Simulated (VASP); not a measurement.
Write the native input for VASP 6.6.1 that does the following.

| Property | Result |
| --- | --- |
| Task | relaxation of the atoms |
| Functional | PBEsol |
| Potentials or basis | VASP PAW PBE potentials, release 64 (Al, N) |
| Cutoff | 520 eV |
| k mesh | 9 × 9 × 1 |
| Occupations | fermi-dirac, width 0.05 eV |
| Spin | no spin polarisation |
| Dipole correction | no |
| Further INCAR settings | ALGO = Normal; EDIFF = 1e-07; NELMDL = -8; IBRION = 2; EDIFFG = -0.03; NSW = 100 |

The structure of AlN lies in POSCAR:

```
AlN
1.0
    3.0514380000      0.0000000000      0.0000000000
   -1.5257190000      2.6426230000      0.0000000000
    0.0000000000      0.0000000000     15.0000000000
Al N
1 1
Direct
    0.3333330000      0.6666670000      0.5000000000
    0.6666670000      0.3333330000      0.5000000000
```

These files were run (other wordings do the same):

INCAR

```
SYSTEM = AlN
PREC = Accurate
ENCUT = 520
EDIFF = 1E-7
ISMEAR = -1
SIGMA = 0.05
LREAL = .False.
LASPH = .True.
NELM = 120
ALGO = Normal
ISIF = 2
LWAVE = .False.
LCHARG = .False.
GGA = PS
IBRION = 2
NSW = 100
EDIFFG = -0.03
GGA_COMPAT = .False.
NELMIN = 4
NELMDL = -8
```

KPOINTS

```
Automatic mesh
0
Gamma
  9 9 1
  0 0 0
```

Potentials or basis: VASP PAW PBE potentials, release 64 (Al, N).

The run is started by

```bash
$ cat potpaw_PBE.64/Al/POTCAR potpaw_PBE.64/N/POTCAR > POTCAR
$ mpirun -np 1 vasp_std > vasp.out
```

It gave:

The band gap on the k mesh is 3.15 eV (least direct gap 3.76 eV).

Caveat: the relaxation stopped at its first step, so nothing moved.

Run time: 39 s on 1 thread of Intel Xeon 8259CL, on a shared host, peak memory 0.23 GiB.
